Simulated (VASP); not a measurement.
# ZnAg (P4/mmm) in VASP: a series of runs

ZnAg is run at these levels: LDA; tasks: electric field gradients.

All numbers are computed with VASP 6.6.1; they aren't measurements. Logs are shortened: lines on timing, memory, paths and dates and some standing lists are left out, and cuts for length are marked.

**1. The cell of the first run**

Symmetry: P4/mmm, No. 123, tetragonal system. The conventional cell has a = 3.219 Å, b = 3.219 Å, c = 3.156 Å, α = 90.00°, β = 90.00°, γ = 90.00°. Within 3.7 Å of Zn (site symmetry 4/mmm) lie 8 Ag at 2.77 Å and 6 Zn at 3.16 to 3.22 Å. Within 3.7 Å of Ag (site symmetry 4/mmm) lie 8 Zn at 2.77 Å and 6 Ag at 3.16 to 3.22 Å.

**2. Electric field gradients, LDA (equal xx and yy strain of +2 %)**

Input file INCAR:

```
ALGO     = Normal         # electronic algorithm
EDIFF    = 1E-8           # SCF threshold, eV
ENCUT    = 400            # plane-wave cutoff, eV
GGA      = CA             # functional
GGA_COMPAT= False        
ISIF     = 2              # what is computed and relaxed
ISMEAR   = -1             # smearing method
LASPH    = True           # aspherical terms in the spheres
LCHARG   = False          # write CHGCAR
LEFG     = True         
LREAL    = False          # projectors in reciprocal space
LWAVE    = False          # write WAVECAR
NBANDS   = 18             # bands
NELM     = 120            # most SCF steps
PREC     = Accurate       # precision mode
SIGMA    = 0.03           # smearing width, eV
```

Input file KPOINTS:

```
k-points
0
Gamma
  12 12 12
```

Input file POSCAR:

```
ZnAg
1.0
    3.2191200000      0.0000000000      0.0000000000
    0.0000000000      3.2191200000      0.0000000000
    0.0000000000      0.0000000000      3.1560000000
Zn Ag
1 1
Direct
    0.5000000000      0.5000000000      0.5000000000
    0.0000000000      0.0000000000      0.0000000000
```

Potentials or basis: VASP PAW LDA potentials, release 64 (Zn, Ag).

On the command line:

```sh
cat potpaw_LDA.64/Zn/POTCAR potpaw_LDA.64/Ag/POTCAR > POTCAR
mpirun -np 1 vasp_std > vasp.out
```

OUTCAR:

```text
EDIFF = 1E-8
   ENCUT = 400
   GGA = CA
   ISIF = 2
   ISMEAR = -1
   LASPH = True
   LREAL = False
   NELM = 120
   PREC = Accurate

 ion  position               nearest neighbor table
   1  0.500  0.500  0.500-   2 2.77   2 2.77   2 2.77   2 2.77   2 2.77   2 2.77   2 2.77   2 2.77

   2  0.000  0.000  0.000-   1 2.77   1 2.77   1 2.77   1 2.77   1 2.77   1 2.77   1 2.77   1 2.77

  LATTYP: Found a simple tetragonal cell.
 ALAT       =     3.2191200000
 C/A-ratio  =     0.9803921569

  Lattice vectors:

 A1 = (   3.2191200000,   0.0000000000,   0.0000000000)
 A2 = (   0.0000000000,   3.2191200000,   0.0000000000)
 A3 = (   0.0000000000,   0.0000000000,   3.1560000000)

Analysis of symmetry for initial positions (statically):
=====================================================================
 Subroutine PRICEL returns:
 Original cell was already a primitive cell.

 Routine SETGRP: Setting up the symmetry group for a
 simple tetragonal supercell.

 Subroutine GETGRP returns: Found 16 space group operations
 (whereof 16 operations were pure point group operations)
 out of a pool of 16 trial point group operations.

The static configuration has the point symmetry D_4h.

Analysis of symmetry for dynamics (positions and initial velocities):
=====================================================================
 Subroutine PRICEL returns:
 Original cell was already a primitive cell.

 Routine SETGRP: Setting up the symmetry group for a
 simple tetragonal supercell.

 Subroutine GETGRP returns: Found 16 space group operations
 (whereof 16 operations were pure point group operations)
 out of a pool of 16 trial point group operations.

The dynamic configuration has the point symmetry D_4h.

 Subroutine INISYM returns: Found 16 space group operations
 (whereof 16 operations are pure point group operations),
 and found     1 'primitive' translations

----------------------------------------------------------------------------------------

                                     Primitive cell

  volume of cell :      32.7048

  direct lattice vectors                    reciprocal lattice vectors
     3.219120000  0.000000000  0.000000000     0.310643903  0.000000000  0.000000000
     0.000000000  3.219120000  0.000000000     0.000000000  0.310643903  0.000000000
     0.000000000  0.000000000  3.156000000     0.000000000  0.000000000  0.316856781
[... 116 lines left out ...]
  energy-cutoff  :      400.00
  volume of cell :       32.70
 maximum number of plane-waves:       611
 NGX is ok and might be reduce to    24

 number of electron      23.0000023 magnetization

 Free energy of the ion-electron system (eV)
  ---------------------------------------------------
  ext. energy  EPLUGINS =         0.00000000
  ---------------------------------------------------
  free energy    TOTEN  =        -5.65866505 eV

  energy without entropy =       -5.65664207  energy(sigma->0) =       -5.65765356

 E-fermi :   5.6422     XC(G=0): -12.1955

 val. band max:        5.6387109695   @ k =   0.5000   0.2500   0.4167
 cond. band min:       5.6440611833   @ k =   0.3333   0.2500   0.0000
 fundamental gap:      0.0053502138
 Fermi energy:         5.6421834991

 k-point     1 :       0.0000    0.0000    0.0000
  band No.  band energies     occupation
      1      -3.4964      2.00000
      2      -2.1357      2.00000
      3      -2.1356      2.00000
      4      -1.6471      2.00000
      5      -1.6204      2.00000
      6      -1.6204      2.00000
[... 481 lines left out ...]
      5      -1.4958      2.00000
      6      -0.4948      2.00000
[... 10 lines left out ...]
     17      19.5490      0.00000
     18      19.6906      0.00000

 [... further k-points ...]
[... 5 lines left out ...]
  --------------------------------------------------------------------------------------
  -------------------------------------------------------------------------------------
  Total       -2.3404376     -2.3404376     -2.1577207      0.0000000      0.0000000      0.0000000
  in kB     -114.6558782   -114.6558782   -105.7047438      0.0000000      0.0000000      0.0000000
  external PRESSURE =    -111.6721667 kB  Pullay stress =       0.0000000 kB

 VOLUME and BASIS-vectors are now :
 -----------------------------------------------------------------------------
  energy-cutoff  :      400.00
  volume of cell :       32.70
      direct lattice vectors                 reciprocal lattice vectors
     3.219120000  0.000000000  0.000000000     0.310643903  0.000000000  0.000000000
     0.000000000  3.219120000  0.000000000     0.000000000  0.310643903  0.000000000
     0.000000000  0.000000000  3.156000000     0.000000000  0.000000000  0.316856781

 POSITION                                       TOTAL-FORCE (eV/Angst)
 -----------------------------------------------------------------------------------
      1.60956      1.60956      1.57800         0.000000      0.000000      0.000000
      0.00000      0.00000      0.00000         0.000000      0.000000      0.000000
 -----------------------------------------------------------------------------------
    total drift:                                0.000000      0.000000     -0.000000

  FREE ENERGIE OF THE ION-ELECTRON SYSTEM (eV)
  ---------------------------------------------------
  free  energy   TOTEN  =        -5.6586650527 eV

  energy  without entropy=       -5.6566420671  energy(sigma->0) =       -5.65765356

 Electric field gradients (V/A^2)
---------------------------------------------------------------------
 ion       V_xx      V_yy      V_zz      V_xy      V_xz      V_yz
---------------------------------------------------------------------
   1       0.754     0.754    -1.509    -0.000     0.000     0.000
   2       3.952     3.952    -7.904     0.000    -0.000    -0.000
---------------------------------------------------------------------

 Electric field gradients after diagonalization (V/A^2)
 (convention: |V_zz| > |V_xx| > |V_yy|)
----------------------------------------------------------------------
 ion       V_xx      V_yy      V_zz     asymmetry (V_yy - V_xx)/ V_zz
----------------------------------------------------------------------
   1       0.754     0.754    -1.509       0.000
   2       3.952     3.952    -7.904       0.000
----------------------------------------------------------------------

           NMR quadrupolar parameters

 Cq : quadrupolar parameter    Cq=e*Q*V_zz/h
 eta: asymmetry parameters     (V_yy - V_xx)/ V_zz
 Q  : nuclear electric quadrupole moment in mb (millibarn)
----------------------------------------------------------------------
 ion       Cq(MHz)       eta       Q (mb)
----------------------------------------------------------------------
   1      -0.004       0.000       1.000
   2      -0.019       0.000       1.000
----------------------------------------------------------------------
```

OSZICAR:

```text
N       E                     dE             d eps       ncg     rms          rms(c)
DAV:   1     0.107530004483E+03    0.10753E+03   -0.96535E+03  7392   0.135E+03
DAV:   2    -0.233852225920E+01   -0.10987E+03   -0.10530E+03  7156   0.267E+02
DAV:   3    -0.612719536044E+01   -0.37887E+01   -0.37705E+01  7846   0.587E+01
DAV:   4    -0.615412250636E+01   -0.26927E-01   -0.26922E-01  7616   0.443E+00
DAV:   5    -0.615443002462E+01   -0.30752E-03   -0.30751E-03  7526   0.491E-01    0.596E+00
DAV:   6    -0.569266730128E+01    0.46176E+00   -0.17479E+00  7440   0.161E+01    0.402E+00
DAV:   7    -0.567015107556E+01    0.22516E-01   -0.28336E-02  8698   0.337E+00    0.225E+00
DAV:   8    -0.565872799438E+01    0.11423E-01   -0.84528E-03  7326   0.936E-01    0.126E-01
DAV:   9    -0.565866976715E+01    0.58227E-04   -0.25480E-04  9296   0.224E-01    0.540E-02
DAV:  10    -0.565866617876E+01    0.35884E-05   -0.39158E-05  8376   0.697E-02    0.121E-02
DAV:  11    -0.565866503043E+01    0.11483E-05   -0.50915E-06  8094   0.366E-02    0.292E-03
DAV:  12    -0.565866508297E+01   -0.52538E-07   -0.24421E-07  8530   0.164E-02    0.203E-03
DAV:  13    -0.565866505208E+01    0.30887E-07   -0.12102E-07  7466   0.104E-02    0.170E-04
DAV:  14    -0.565866505270E+01   -0.62164E-09   -0.50336E-09  3790   0.769E-04
   1 F= -.56586651E+01 E0= -.56576536E+01  d E =-.202299E-02
```

Run time: 60 s. Hardware: 1 thread of Intel Xeon 8481C, shared host; peak memory 0.19 GiB.

Results:

| Item | Value |
| --- | --- |
| Free energy | -5.6587 eV |
| Pressure | -11.2 GPa |
| Band gap on the k mesh | zero (an odd number of electrons rules out a gap without spin polarisation) |
| Largest electric field gradient by atom | Zn -1.5; Ag -7.9 V/Å² |

Levels at points of the mesh, in eV from the Fermi level:
| k point | band 9 | band 10 | band 11 | band 12 | band 13 | band 14 | band 15 | band 16 |
| --- | --- | --- | --- | --- | --- | --- | --- | --- |
| (0.00, 0.00, 0.00) | -4.23 | -4.20 | -4.20 | 5.03 | 5.03 | 5.61 | 9.57 | 10.83 |
| (0.50, 0.00, 0.00) | -4.98 | -4.89 | -4.31 | -2.63 | 9.92 | 10.40 | 10.85 | 10.90 |
| (0.50, 0.50, 0.00) | -4.39 | -3.89 | -1.51 | -1.51 | 1.10 | 1.92 | 10.70 | 13.32 |
| (0.00, 0.00, 0.50) | -4.98 | -4.95 | -4.35 | -2.43 | 10.08 | 10.08 | 10.87 | 11.06 |
| (0.50, 0.00, 0.50) | -4.41 | -3.84 | -1.43 | -1.38 | 1.26 | 2.14 | 10.29 | 12.91 |
| (0.50, 0.50, 0.50) | -3.86 | -3.80 | 1.43 | 4.03 | 4.09 | 4.09 | 4.51 | 4.70 |

Electric field gradients, principal values (V/Å²):
```
atom  least  middle  greatest (by size)
1 Zn  0.754   0.754              -1.509
2 Ag  3.952   3.952              -7.904
```

Caveat: the cell differs from its parent crystal (equal xx and yy strain of +2 %); the cell stands under tension; without QUAD_EFG the Cq values of the log hold for a quadrupole moment of 1 mb, not for the nuclei.

**3. Electric field gradients, LDA (equal xx and yy strain of +2 %)**

Input file INCAR:

```
  PREC = Accurate
  ENCUT = 400
  EDIFF = 1E-8
  ISMEAR = -1
  SIGMA = 0.03
  LREAL = False
  LASPH = True
  NELM = 120
  ALGO = Normal
  ISIF = 2
  LWAVE = False
  LCHARG = False
  LEFG = True
  NBANDS = 18
  GGA_COMPAT = False
```

Input file KPOINTS:

```
Automatic mesh
0
Gamma
  12 12 12
```

POSCAR is that of step 2.

Potentials or basis: VASP PAW LDA potentials, release 64 (Zn, Ag).

On the command line:

```sh
cat potpaw_LDA.64/Zn/POTCAR potpaw_LDA.64/Ag/POTCAR > POTCAR
mpirun -np 1 vasp_std > vasp.out
```

OUTCAR:

```text
PREC = Accurate
   ENCUT = 400
   EDIFF = 1E-8
   ISMEAR = -1
   LREAL = False
   LASPH = True
   NELM = 120
   ISIF = 2

 ion  position               nearest neighbor table
   1  0.500  0.500  0.500-   2 2.77   2 2.77   2 2.77   2 2.77   2 2.77   2 2.77   2 2.77   2 2.77

   2  0.000  0.000  0.000-   1 2.77   1 2.77   1 2.77   1 2.77   1 2.77   1 2.77   1 2.77   1 2.77

  LATTYP: Found a simple tetragonal cell.
 ALAT       =     3.2191200000
 C/A-ratio  =     0.9803921569

  Lattice vectors:

 A1 = (   3.2191200000,   0.0000000000,   0.0000000000)
 A2 = (   0.0000000000,   3.2191200000,   0.0000000000)
 A3 = (   0.0000000000,   0.0000000000,   3.1560000000)

Analysis of symmetry for initial positions (statically):
=====================================================================
 Subroutine PRICEL returns:
 Original cell was already a primitive cell.

 Routine SETGRP: Setting up the symmetry group for a
 simple tetragonal supercell.

 Subroutine GETGRP returns: Found 16 space group operations
 (whereof 16 operations were pure point group operations)
 out of a pool of 16 trial point group operations.

The static configuration has the point symmetry D_4h.

Analysis of symmetry for dynamics (positions and initial velocities):
=====================================================================
 Subroutine PRICEL returns:
 Original cell was already a primitive cell.

 Routine SETGRP: Setting up the symmetry group for a
 simple tetragonal supercell.

 Subroutine GETGRP returns: Found 16 space group operations
 (whereof 16 operations were pure point group operations)
 out of a pool of 16 trial point group operations.

The dynamic configuration has the point symmetry D_4h.

 Subroutine INISYM returns: Found 16 space group operations
 (whereof 16 operations are pure point group operations),
 and found     1 'primitive' translations

----------------------------------------------------------------------------------------

                                     Primitive cell

  volume of cell :      32.7048

  direct lattice vectors                    reciprocal lattice vectors
     3.219120000  0.000000000  0.000000000     0.310643903  0.000000000  0.000000000
     0.000000000  3.219120000  0.000000000     0.000000000  0.310643903  0.000000000
     0.000000000  0.000000000  3.156000000     0.000000000  0.000000000  0.316856781

  length of vectors
     3.219120000  3.219120000  3.156000000     0.310643903  0.310643903  0.316856781

  position of ions in fractional coordinates (direct lattice)
     0.500000000  0.500000000  0.500000000
     0.000000000  0.000000000  0.000000000

  ion indices of the primitive-cell ions
   primitive index   ion index
                 1           1
                 2           2

----------------------------------------------------------------------------------------

 KPOINTS: Automatic mesh

Automatic generation of k-mesh.
 Grid dimensions read from file:
 generate k-points for:   12   12   12
[... 70 lines left out ...]
   ISIF   =      2    stress and relaxation
   ISYM   =      2    0-nonsym 1-usesym 2-fastsym
   POTIM  = 0.5000    time-step for ionic-motion
   TEBEG  =    0.0;   TEEND  =   0.0 temperature during run
   PSTRESS=    0.0 pullay stress
   NELECT =      23.0000    total number of electrons
   NUPDOWN=      -1.0000    fix difference up-down
   EMIN   =  10.00;   EMAX   =-10.00  energy-range for DOS
   EFERMI =   0.00;   METHOD = LEGACY
   ISMEAR =    -1;   SIGMA  =   0.03  broadening in eV -4-tet -1-fermi 0-gaus
   EFERMI_NEDOS =   21; number of points for ismear=-14 and -15
   IALGO  =     38    algorithm
   IMIX   =      4    mixing-type and parameters
     AMIX     =   0.40;   BMIX     =  1.00
     AMIX_MAG =   1.60;   BMIX_MAG =  1.00
  volume/ion in A,a.u.               =      16.35       110.35
  Fermi-wavevector in a.u.,A,eV,Ry     =   1.455840  2.751139 28.837144  2.119470
  Thomas-Fermi vector in A             =   2.572828
   LORBIT       =      0    0 simple, 1 ext, 2 COOP (PROOUT), +10 PAW based schemes
   GGA     = CA    functional components
   LHFCALC =     F    Hartree Fock is set to
   AEXX    =    0.0000 exact exchange contribution
   IVDW    =     0    specifies the selected vdW correction
   LEPSILON=     F    determine dielectric tensor
   LRPA    =     F    only Hartree local field effects (RPA)
 non-spin polarized calculation
  energy-cutoff  :      400.00
  volume of cell :       32.70
 maximum number of plane-waves:       611
 NGX is ok and might be reduce to    24

 number of electron      23.0000023 magnetization

 Free energy of the ion-electron system (eV)
  ---------------------------------------------------
  ext. energy  EPLUGINS =         0.00000000
  ---------------------------------------------------
  free energy    TOTEN  =        -5.65866505 eV

  energy without entropy =       -5.65664207  energy(sigma->0) =       -5.65765356

 E-fermi :   5.6422     XC(G=0): -12.1955

 val. band max:        5.6387109695   @ k =   0.5000   0.2500   0.4167
 cond. band min:       5.6440611833   @ k =   0.3333   0.2500   0.0000
 fundamental gap:      0.0053502138
 Fermi energy:         5.6421834991

 k-point     1 :       0.0000    0.0000    0.0000
  band No.  band energies     occupation
      1      -3.4964      2.00000
      2      -2.1357      2.00000
      3      -2.1356      2.00000
      4      -1.6471      2.00000
      5      -1.6204      2.00000
      6      -1.6204      2.00000
[... 481 lines left out ...]
      5      -1.4958      2.00000
      6      -0.4948      2.00000
[... 10 lines left out ...]
     17      19.5490      0.00000
     18      19.6906      0.00000

 [... further k-points ...]

------------------------ aborting loop because EDIFF is reached ----------------------------------------

  FORCE on cell =-STRESS in cart. coord.  units (eV):
  Direction    XX          YY          ZZ          XY          YZ          ZX
  --------------------------------------------------------------------------------------
  -------------------------------------------------------------------------------------
  Total       -2.3404376     -2.3404376     -2.1577207      0.0000000      0.0000000      0.0000000
  in kB     -114.6558782   -114.6558782   -105.7047438      0.0000000      0.0000000      0.0000000
  external PRESSURE =    -111.6721667 kB  Pullay stress =       0.0000000 kB

 VOLUME and BASIS-vectors are now :
 -----------------------------------------------------------------------------
  energy-cutoff  :      400.00
  volume of cell :       32.70
      direct lattice vectors                 reciprocal lattice vectors
     3.219120000  0.000000000  0.000000000     0.310643903  0.000000000  0.000000000
     0.000000000  3.219120000  0.000000000     0.000000000  0.310643903  0.000000000
     0.000000000  0.000000000  3.156000000     0.000000000  0.000000000  0.316856781

 POSITION                                       TOTAL-FORCE (eV/Angst)
 -----------------------------------------------------------------------------------
      1.60956      1.60956      1.57800         0.000000      0.000000      0.000000
      0.00000      0.00000      0.00000         0.000000      0.000000      0.000000
 -----------------------------------------------------------------------------------
    total drift:                                0.000000      0.000000     -0.000000

  FREE ENERGIE OF THE ION-ELECTRON SYSTEM (eV)
  ---------------------------------------------------
  free  energy   TOTEN  =        -5.6586650527 eV

  energy  without entropy=       -5.6566420671  energy(sigma->0) =       -5.65765356

 Electric field gradients (V/A^2)
---------------------------------------------------------------------
 ion       V_xx      V_yy      V_zz      V_xy      V_xz      V_yz
---------------------------------------------------------------------
   1       0.754     0.754    -1.509    -0.000     0.000     0.000
   2       3.952     3.952    -7.904     0.000    -0.000    -0.000
---------------------------------------------------------------------

 Electric field gradients after diagonalization (V/A^2)
 (convention: |V_zz| > |V_xx| > |V_yy|)
----------------------------------------------------------------------
 ion       V_xx      V_yy      V_zz     asymmetry (V_yy - V_xx)/ V_zz
----------------------------------------------------------------------
   1       0.754     0.754    -1.509       0.000
   2       3.952     3.952    -7.904       0.000
----------------------------------------------------------------------

           NMR quadrupolar parameters

 Cq : quadrupolar parameter    Cq=e*Q*V_zz/h
 eta: asymmetry parameters     (V_yy - V_xx)/ V_zz
 Q  : nuclear electric quadrupole moment in mb (millibarn)
----------------------------------------------------------------------
 ion       Cq(MHz)       eta       Q (mb)
----------------------------------------------------------------------
   1      -0.004       0.000       1.000
   2      -0.019       0.000       1.000
----------------------------------------------------------------------
```

It took 61 s on 1 thread of Intel Xeon 8481C, shared host; peak memory 0.19 GiB.

What came out:

```yaml
Free_energy: -5.6587 eV
Pressure: -11.2 GPa
Band_gap_on_the_k_mesh: zero (an odd number of electrons rules out a gap without spin polarisation)
Largest_electric_field_gradient_by_atom: Zn -1.5; Ag -7.9 V/Å²
```

Electric field gradients, principal values (V/Å²):
| atom | least | middle | greatest (by size) |
| --- | --- | --- | --- |
| 1 Zn | 0.754 | 0.754 | -1.509 |
| 2 Ag | 3.952 | 3.952 | -7.904 |

Caveat: the cell differs from its parent crystal (equal xx and yy strain of +2 %); the cell stands under tension; without QUAD_EFG the Cq values of the log hold for a quadrupole moment of 1 mb, not for the nuclei.
